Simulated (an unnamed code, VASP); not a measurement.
# Two plane-wave programs on MnO

The input INCAR:

```
SYSTEM = MnO
PREC     = Accurate       ! precision mode
ENCUT    = 600            ! plane-wave cutoff, eV
EDIFF    = 1E-6           ! SCF threshold, eV
ISMEAR   = 0              ! smearing method
SIGMA    = 0.0965         ! smearing width, eV
LREAL    = .FALSE.        ! projectors in reciprocal space
LASPH    = .TRUE.         ! aspherical terms in the spheres
NELM     = 200            ! most SCF steps
ALGO     = Normal         ! electronic algorithm
ISIF     = 2              ! what is computed and relaxed
LWAVE    = .FALSE.        ! write WAVECAR
LCHARG   = .FALSE.        ! write CHGCAR
ISPIN    = 2              ! spin polarisation
MAGMOM   = 5 0            ! initial moments
LORBIT   = 11             ! projections on sites
LMAXMIX  = 4              ! l up to which the mixer works
GGA      = PE             ! functional
NBANDS   = 20             ! bands
GGA_COMPAT= .FALSE.
```

KPOINTS

```
Automatic mesh
0
G
  9 9 9
  0 0 0
```

POSCAR

```
MnO
1.0
    0.0000000000      2.1981878000      2.1981878000
    2.1981878000      0.0000000000      2.1981878000
    2.1981878000      2.1981878000      0.0000000000
Mn O
1 1
Direct
    0.0000000000      0.0000000000      0.0000000000
    0.5000000000      0.5000000000      0.5000000000
```

Input for the unnamed code:

```yaml
crystal:
  lattice:
    - [0.0, 2.1981878, 2.1981878]
    - [2.1981878, 0.0, 2.1981878]
    - [2.1981878, 2.1981878, 0.0]
  atoms:
    - { symbol: Mn, position: [0.0, 0.0, 0.0], spin: 5.0 }
    - { symbol: O, position: [0.5, 0.5, 0.5] }
kpoints:
  mp_grid: { grid: [9, 9, 9], shift: [0, 0, 0] }
  band_path:
    path:
      - [0.0, 0.0, 0.0]
      - [0.5, 0.0, 0.5]
      - [0.625, 0.25, 0.625]
      - [0.375, 0.375, 0.75]
      - [0.0, 0.0, 0.0]
      - [0.5, 0.5, 0.5]
      - [0.5, 0.25, 0.75]
      - [0.5, 0.0, 0.5]
    npoints: 8
magnetization:
  spin_polarized: true
scf:
  occupations: { method: gaussian, width: 0.0965 }
  lower_state_search: "off"
  max_iter: 200
hamiltonian:
  pseudopotentials: { kind: paw }
  xc: pbe
basis:
  ecutwfc: 420
  fft_grid_basis: typed
output:
  forces: true
  stress: true
  eigenvalues: true
  bader: true
  populations: true
  elf: true
  write_potential: true
  volumetric_format: npy
  dos:
    e_range: [-12, 8]
    de: 0.05
    projected: { site_lists: { Mn: [Mn], O: [O] } }
checkpoint:
  read: saved_state
```

Alike in both runs: task single point; functional PBE; k mesh 9 × 9 × 9; occupations gaussian, width 0.0965 eV; collinear spin.

```csv
,VASP,unnamed code
version,VASP 6.6.1,unnamed code
potentials or method,"VASP PAW PBE potentials, release 64 (Mn_pv, O), cutoff 600 eV",PAW plane waves
valence electrons in the cell,19,21
```

The unnamed code gave:

- pressure (GPa): 3.8
- net moment per atom (μB): 2.35
- size of the moment on the site where the two differ most (μB): 3.97

Q: What did VASP give for the same quantities?

A: Pressure (GPa): 3.9; net moment per atom (μB): 2.35; size of the moment on the site where the two differ most (μB): 4.27.

Site moments also hang on the region over which each program counts them. VASP's potentials hold 19 valence electrons a cell and the unnamed code's 21, so a difference there can come from the potentials and not from the codes.
